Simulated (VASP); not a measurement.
Write the native input for VASP 6.6.1 that does the following.

```
Task                   : single point
Functional             : PBE
Potentials or basis    : VASP PAW PBE potentials, release 64 (F)
Cutoff                 : 520 eV
k mesh                 : 38 × 38 × 38
Occupations            : fermi-dirac, width 0.0612256 eV
Spin                   : no spin polarisation
Dipole correction      : no
Further INCAR settings : ALGO = Normal; EDIFF = 1e-06; NBANDS = 14
```

The structure of F lies in POSCAR:

```
F
1.0
    0.0000000000      2.4056533625      2.4056533625
    2.4056533625      0.0000000000      2.4056533625
    2.4056533625      2.4056533625      0.0000000000
F
2
Direct
    0.0000000000      0.0000000000      0.0000000000
    0.2500000000      0.2500000000      0.2500000000
```

These files were run (other wordings do the same):

INCAR

```
SYSTEM = F
PREC = Accurate ; ENCUT = 520
EDIFF = 1E-6 ; ISMEAR = -1
SIGMA = 0.06122561905347299 ; LREAL = .FALSE.
LASPH = .TRUE. ; NELM = 100
ALGO = Normal ; ISIF = 2
LWAVE = .FALSE. ; LCHARG = .FALSE.
GGA = PE ; NBANDS = 14
```

KPOINTS

```
Automatic mesh
0
G
  38 38 38
  0 0 0
```

Potentials or basis: VASP PAW PBE potentials, release 64 (F).

Run with:

```bash
$ cat potpaw_PBE.64/F/POTCAR > POTCAR
$ mpirun -np 1 vasp_std > vasp.out
```

Results of the run:

- Pressure: 1.2 GPa
- Band gap on the k mesh: zero (bands 7 and 8 overlap by 1.03 eV)

Caveat: the nearest neighbours stand farther apart than a usual bond.

Run time: 3.9 min on 1 thread of Intel(R) Xeon(R) 6975P-C (Granite Rapids), with other jobs on the host, peak memory 0.48 GiB.
